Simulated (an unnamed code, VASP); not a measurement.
Cs in VASP and in the unnamed code

The input INCAR:

```
PREC = Accurate
ENCUT = 520
EDIFF = 1E-6
ISMEAR = 0
SIGMA = 0.15
LREAL = F
LASPH = T
NELM = 60
ALGO = Fast
ISIF = 2
LWAVE = F
LCHARG = F
GGA = PE
NBANDS = 10
```

File KPOINTS:

```
Automatic mesh
0
Gamma
  12 12 12
```

File POSCAR:

```
Cs
1.0
   -3.0225000000      2.7958125000      3.0225000000
    3.0225000000     -2.7958125000      3.0225000000
    3.0225000000      2.7958125000     -3.0225000000
Cs
1
Direct
    0.0000000000      0.0000000000      0.0000000000
```

Input for the unnamed code:

```yaml
crystal:
  lattice:
    - [-3.0225, 2.7958125, 3.0225]
    - [3.0225, -2.7958125, 3.0225]
    - [3.0225, 2.7958125, -3.0225]
  atoms:
    - { symbol: Cs, position: [0.0, 0.0, 0.0] }
basis:
  ecutwfc: 420
kpoints:
  mp_grid: { grid: [12, 12, 12] }
hamiltonian:
  xc: pbe
scf:
  occupations: { method: gaussian, width: 0.15 }
output:
  forces: true
  stress: true
  eigenvalues: true
```

Change from the starting cell: strain -0.0750 x Voigt [0, 1, 0, 0, 0, 0], atoms carried along.

Alike in both runs: task single point; functional PBE; k mesh 12 × 12 × 12; occupations gaussian, width 0.15 eV; no spin polarisation.

|  | VASP | unnamed code |
| --- | --- | --- |
| version | VASP 6.6.1 | unnamed code |
| potentials or method | VASP PAW PBE potentials, release 64 (Cs_sv) | scalar-relativistic, plane waves, PAW |
| plane-wave cutoff (eV) | 520 | 420 |
| valence electrons in the cell | 9 | 9 |

|  | VASP | unnamed code | unnamed code less VASP |
| --- | --- | --- | --- |
| gap on the k mesh at the Fermi level (eV) | none | none | - |
| pressure (GPa) | 0.3 | 0.3 | +0.01 |

A gap of «none» marks a metal or a gap that the smearing closes. The functional is the same, so the differences come from potentials, cutoffs and numerics.

Spin-orbit coupling is off throughout.
